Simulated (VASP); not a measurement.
# SrO (Imm2) in VASP: single point with HSE06

Aim: the single point of SrO with HSE06.

Everything below comes from runs of VASP 6.6.1. Logs are shortened: lines on timing, memory, paths and dates and some standing lists are left out, and cuts for length are marked.

## (1) The cell of the first run

The structure is orthorhombic, space group Imm2 (No. 44). Conventional cell: a = 3.649 Å, b = 5.160 Å, c = 3.649 Å, α = 90.00°, β = 90.00°, γ = 90.00°. Sr (site symmetry mm2) has 6 O at 2.53 to 2.63 Å within 3.3 Å. Within 3.3 Å of O (site symmetry mm2) lie 6 Sr at 2.53 to 2.63 Å.

## (2) Single point, HSE06

Input file POSCAR:

```
SrO
1.0
    0.0000000000      2.5800000000      2.5800000000
    2.5800000000      0.0000000000      2.5800000000
    2.5800000000      2.5800000000      0.0000000000
Sr O
1 1
Direct
    0.0000000000      0.0000000000      0.0000000000
    0.5000000000      0.5000000000      0.5200000000
```

Input file INCAR.step1:

```
SYSTEM = SrO
ALGO = Normal ; EDIFF = 1E-5
ENCUT = 520 ; GGA = PE
GGA_COMPAT = .False. ; ISIF = 2
ISMEAR = 0 ; LASPH = .True.
LREAL = .False. ; LWAVE = .True.
NBANDS = 15 ; NELM = 120
PREC = Accurate ; SIGMA = 0.01
```

Input file INCAR.step2:

```
SYSTEM = SrO
ALGO = Normal ; EDIFF = 1E-6
ENCUT = 520 ; GGA = PE
GGA_COMPAT = .False. ; HFSCREEN = 0.2079
ISIF = 2 ; ISMEAR = 0
ISTART = 1 ; LASPH = .True.
LCHARG = .True. ; LELF = .True.
LHFCALC = .True. ; LREAL = .False.
LVHAR = .True. ; LWAVE = .False.
NBANDS = 15 ; NELM = 120
PREC = Accurate ; PRECFOCK = Normal
SIGMA = 0.01
```

Input file KPOINTS:

```
k-points
0
Gamma
  2 2 2
  0 0 0
```

Potentials or basis: VASP PAW PBE potentials, release 64 (Sr_sv, O).

Command:

```
cat potpaw_PBE.64/Sr_sv/POTCAR potpaw_PBE.64/O/POTCAR > POTCAR
cp INCAR.step1 INCAR
mpirun -np 1 vasp_std > vasp.out
cp INCAR.step2 INCAR
mpirun -np 1 vasp_std > vasp.out
```

OUTCAR:

```text
SYSTEM = SrO
   EDIFF = 1E-6
   ENCUT = 520
   GGA = PE
   HFSCREEN = 0.2079
   ISIF = 2
   ISMEAR = 0
   ISTART = 1
   LASPH = .True.
   LHFCALC = .True.
   LREAL = .False.
   NELM = 120
   PREC = Accurate
   PRECFOCK = Normal

 ion  position               nearest neighbor table
   1  0.000  0.000  0.000-   2 2.53   2 2.53   2 2.58   2 2.58   2 2.63   2 2.63
   2  0.500  0.500  0.520-   1 2.53   1 2.53   1 2.58   1 2.58   1 2.63   1 2.63

  LATTYP: Found a face centered cubic cell.
 ALAT       =     5.1600000000

  Lattice vectors:

 A1 = (   0.0000000000,   2.5800000000,   2.5800000000)
 A2 = (   2.5800000000,   0.0000000000,   2.5800000000)
 A3 = (   2.5800000000,   2.5800000000,   0.0000000000)

Analysis of symmetry for initial positions (statically):
=====================================================================
 Subroutine PRICEL returns:
 Original cell was already a primitive cell.

 Routine SETGRP: Setting up the symmetry group for a
 face centered cubic supercell.

 Subroutine GETGRP returns: Found  4 space group operations
 (whereof  4 operations were pure point group operations)
 out of a pool of 48 trial point group operations.

The static configuration has the point symmetry C_2v.

Analysis of symmetry for dynamics (positions and initial velocities):
=====================================================================
 Subroutine PRICEL returns:
 Original cell was already a primitive cell.

 Routine SETGRP: Setting up the symmetry group for a
 face centered cubic supercell.

 Subroutine GETGRP returns: Found  4 space group operations
 (whereof  4 operations were pure point group operations)
 out of a pool of 48 trial point group operations.

The dynamic configuration has the point symmetry C_2v.

 Subroutine INISYM returns: Found  4 space group operations
 (whereof  4 operations are pure point group operations),
 and found     1 'primitive' translations

----------------------------------------------------------------------------------------

                                     Primitive cell

  volume of cell :      34.3470

  direct lattice vectors                    reciprocal lattice vectors
     0.000000000  2.580000000  2.580000000    -0.193798450  0.193798450  0.193798450
     2.580000000  0.000000000  2.580000000     0.193798450 -0.193798450  0.193798450
     2.580000000  2.580000000  0.000000000     0.193798450  0.193798450 -0.193798450

  length of vectors
     3.648670991  3.648670991  3.648670991     0.335668761  0.335668761  0.335668761

  position of ions in fractional coordinates (direct lattice)
     0.000000000  0.000000000  0.000000000
     0.500000000  0.500000000  0.520000000

  ion indices of the primitive-cell ions
   primitive index   ion index
                 1           1
                 2           2

----------------------------------------------------------------------------------------

 KPOINTS: k-points

Automatic generation of k-mesh.
 Grid dimensions read from file:
 generate k-points for:    2    2    2

 Generating k-lattice:

  Cartesian coordinates                     Fractional coordinates (reciprocal lattice)
    -0.096899225  0.096899225  0.096899225     0.500000000  0.000000000  0.000000000
     0.096899225 -0.096899225  0.096899225     0.000000000  0.500000000  0.000000000
     0.096899225  0.096899225 -0.096899225     0.000000000  0.000000000  0.500000000

  Length of vectors
     0.167834381  0.167834381  0.167834381

  Shift w.r.t. Gamma in fractional coordinates (k-lattice)
     0.000000000  0.000000000  0.000000000

 Subroutine IBZKPT returns following result:
 ===========================================

 Found      5 irreducible k-points:

 Following reciprocal coordinates:
            Coordinates               Weight
  0.000000  0.000000  0.000000      1.000000
  0.500000  0.000000  0.000000      2.000000
  0.000000  0.000000  0.500000      2.000000
  0.500000  0.500000  0.000000      1.000000
  0.000000  0.500000  0.500000      2.000000
   k-points           NKPTS =      5   k-points in BZ     NKDIM =      8   number of bands    NBANDS=     15
   number of dos      NEDOS =    301   number of ions     NIONS =      2
   total plane-waves  NPLWV =  21952
   dimension x,y,z NGX =    28 NGY =   28 NGZ =   28
   dimension x,y,z NGXF=    56 NGYF=   56 NGZF=   56
   ions per type =               1   1
   NGX,Y,Z   is equivalent  to a cutoff of  12.76, 12.76, 12.76 a.u.
   NGXF,Y,Z  is equivalent  to a cutoff of  25.52, 25.52, 25.52 a.u.
 SYSTEM =  SrO
   PREC   = accura    normal or accurate (medium, high low for compatibility)
   ISTART =      1    job   : 0-new  1-cont  2-samecut
   ICHARG =      0    charge: 1-file 2-atom 10-const
   ISPIN  =      1    spin polarized calculation?
   LNONCOLLINEAR =      F non collinear calculations
   LSORBIT =      F    spin-orbit coupling
   LASPH  =      T    aspherical Exc in radial PAW
   ENCUT  =  520.0 eV  38.22 Ry    6.18 a.u.   6.78  6.78  6.78*2*pi/ulx,y,z
   NELM   =    120;   NELMIN=  2; NELMDL=  0     # of ELM steps
   EDIFF  = 0.1E-05   stopping-criterion for ELM
   LREAL  =      F    real-space projection
   EDIFFG = 0.1E-04   stopping-criterion for IOM
   NSW    =      0    number of steps for IOM
   IBRION =     -1    ionic relax: 0-MD 1-quasi-New 2-CG
   NFREE  =      0    steps in history (QN), initial steepest desc. (CG)
   ISIF   =      2    stress and relaxation
   ISYM   =      3    0-nonsym 1-usesym 2-fastsym
   POTIM  = 0.5000    time-step for ionic-motion
   TEBEG  =    0.0;   TEEND  =   0.0 temperature during run
   PSTRESS=    0.0 pullay stress
   NELECT =      16.0000    total number of electrons
   NUPDOWN=      -1.0000    fix difference up-down
   EMIN   =  10.00;   EMAX   =-10.00  energy-range for DOS
   EFERMI =   0.00;   METHOD = LEGACY
   ISMEAR =     0;   SIGMA  =   0.01  broadening in eV -4-tet -1-fermi 0-gaus
   EFERMI_NEDOS =   21; number of points for ismear=-14 and -15
   IALGO  =     38    algorithm
   IMIX   =      1    mixing-type and parameters
     AMIX     =   0.40;   BMIX     =  1.00
     AMIX_MAG =   1.60;   BMIX_MAG =  1.00
  volume/ion in A,a.u.               =      17.17       115.89
  Fermi-wavevector in a.u.,A,eV,Ry     =   1.269069  2.398192 21.912663  1.610535
  Thomas-Fermi vector in A             =   2.402130
   LORBIT       =      0    0 simple, 1 ext, 2 COOP (PROOUT), +10 PAW based schemes
   GGA     = PE    functional components
   LHFCALC =     T    Hartree Fock is set to
   PRECFOCK=normal    Normal, Fast or Accurate (Low or Medium for compatibility)
   ENCUT4O =  -1.0   cutoff for four orbital integrals eV
   NKREDX  =     1    reduce k-point grid by
   NKREDY  =     1    reduce k-point grid by
   NKREDZ  =     1    reduce k-point grid by
   AEXX    =    0.2500 exact exchange contribution
   HFSCREEN=    0.2079 screening length (either q_TF or 0.3 A-1)
   HFSCREENC=   0.2079 screening length for correlation (either q_TF or 0.3 A-1)
   ENCUTFOCK=  -1.0 apply spherical cutoff to Coloumb kernel
   IVDW    =     0    specifies the selected vdW correction
   LEPSILON=     F    determine dielectric tensor
   LRPA    =     F    only Hartree local field effects (RPA)
 non-spin polarized calculation
 Gauss-broadening in eV      SIGMA  =   0.01
  energy-cutoff  :      520.00
  volume of cell :       34.35
 maximum number of plane-waves:       941
 NGX is ok and might be reduce to    28

 number of electron      15.9999998 magnetization

 Free energy of the ion-electron system (eV)
  ---------------------------------------------------
  ext. energy  EPLUGINS =         0.00000000
  ---------------------------------------------------
  free energy    TOTEN  =       -14.14251672 eV

  energy without entropy =      -14.14251672  energy(sigma->0) =      -14.14251672

 E-fermi :   0.7501     XC(G=0):  -8.2016

 val. band max:        0.6341927008   @ k =   0.0000   0.0000   0.0000
 cond. band min:       5.3703210101   @ k =   0.0000   0.5000   0.5000
 fundamental gap:      4.7361283092
 Fermi energy:         0.7500904049

 k-point     1 :       0.0000    0.0000    0.0000
  band No.  band energies     occupation
      1     -33.8633      2.00000
      2     -15.8299      2.00000
      3     -14.2391      2.00000
      4     -14.2389      2.00000
      5     -14.2283      2.00000
      6       0.6317      2.00000
      7       0.6326      2.00000
      8       0.6342      2.00000
      9       6.0570      0.00000
     10       8.4140      0.00000
     11       8.4363      0.00000
     12       8.4386      0.00000
     13      10.6516      0.00000
     14      10.6681      0.00000
     15      14.8270      0.00000

 k-point     2 :       0.5000    0.0000    0.0000
  band No.  band energies     occupation
      1     -33.7225      2.00000
      2     -17.2229      2.00000
      3     -14.3149      2.00000
      4     -14.3133      2.00000
      5     -13.1409      2.00000
      6      -1.5769      2.00000
      7      -0.5251      2.00000
      8      -0.5173      2.00000
      9       8.8072      0.00000
     10      10.4603      0.00000
     11      11.1962      0.00000
     12      11.2478      0.00000
     13      14.4012      0.00000
     14      14.4246      0.00000
     15      17.2706      0.00000

 k-point     3 :       0.0000    0.0000    0.5000
  band No.  band energies     occupation
      1     -33.7228      2.00000
      2     -17.2162      2.00000
      3     -14.3131      2.00000
      4     -14.3126      2.00000
      5     -13.1498      2.00000
      6      -1.5776      2.00000
      7      -0.5325      2.00000
      8      -0.5284      2.00000
      9       8.8088      0.00000
     10      10.5193      0.00000
     11      11.2040      0.00000
     12      11.2372      0.00000
     13      14.4012      0.00000
     14      14.4399      0.00000
     15      17.2447      0.00000

 k-point     4 :       0.5000    0.5000    0.0000
  band No.  band energies     occupation
      1     -33.6821      2.00000
      2     -15.8193      2.00000
      3     -15.2105      2.00000
      4     -14.6113      2.00000
      5     -14.5798      2.00000
      6       0.1636      2.00000
      7       0.5157      2.00000
      8       0.5388      2.00000
      9       5.3909      0.00000
     10      10.0644      0.00000
     11      12.5380      0.00000
     12      12.6892      0.00000
     13      13.5131      0.00000
     14      13.5135      0.00000
     15      16.0086      0.00000

 k-point     5 :       0.0000    0.5000    0.5000
  band No.  band energies     occupation
      1     -33.6819      2.00000
      2     -15.8539      2.00000
      3     -15.1616      2.00000
      4     -14.6108      2.00000
      5     -14.5952      2.00000
      6       0.1686      2.00000
      7       0.5275      2.00000
      8       0.5428      2.00000
      9       5.3703      0.00000
     10      10.0628      0.00000
     11      12.5352      0.00000
     12      12.6596      0.00000
     13      13.5116      0.00000
     14      13.5134      0.00000
     15      16.0567      0.00000

------------------------ aborting loop because EDIFF is reached ----------------------------------------

  FORCE on cell =-STRESS in cart. coord.  units (eV):
  Direction    XX          YY          ZZ          XY          YZ          ZX
  --------------------------------------------------------------------------------------
  -------------------------------------------------------------------------------------
  Total       -0.0064789     -0.0064789     -0.0765853      0.0087378      0.0000000      0.0000000
  in kB       -0.3022186     -0.3022186     -3.5724559      0.4075886      0.0000000      0.0000000
  external PRESSURE =      -1.3922977 kB  Pullay stress =       0.0000000 kB

 VOLUME and BASIS-vectors are now :
 -----------------------------------------------------------------------------
  energy-cutoff  :      520.00
  volume of cell :       34.35
      direct lattice vectors                 reciprocal lattice vectors
     0.000000000  2.580000000  2.580000000    -0.193798450  0.193798450  0.193798450
     2.580000000  0.000000000  2.580000000     0.193798450 -0.193798450  0.193798450
     2.580000000  2.580000000  0.000000000     0.193798450  0.193798450 -0.193798450

 POSITION                                       TOTAL-FORCE (eV/Angst)
 -----------------------------------------------------------------------------------
      0.00000      0.00000      0.00000        -0.039903     -0.039903      0.000000
      2.63160      2.63160      2.58000         0.039903      0.039903      0.000000
 -----------------------------------------------------------------------------------
    total drift:                               -0.000016     -0.000033     -0.000000

  FREE ENERGIE OF THE ION-ELECTRON SYSTEM (eV)
  ---------------------------------------------------
  free  energy   TOTEN  =       -14.1425167241 eV

  energy  without entropy=      -14.1425167241  energy(sigma->0) =      -14.14251672
```

Wall time 74 s (1 thread of Intel Xeon 8259CL, shared host); peak memory 0.27 GiB.

What came out:

- Free energy: -14.1425 eV
- Pressure: -0.1 GPa
- Largest force: 0.056 eV/Å
- Band gap on the k mesh: 4.74 eV (least direct gap 4.83 eV)

Forces on the atoms (eV/Å):
```
Sr  -0.040 -0.040  0.000
O    0.040  0.040  0.000
```

Caveat: the k points lie up to 1.05 Å⁻¹ apart; the PAW data sets were made with another functional, which shifts forces and pressure a little.
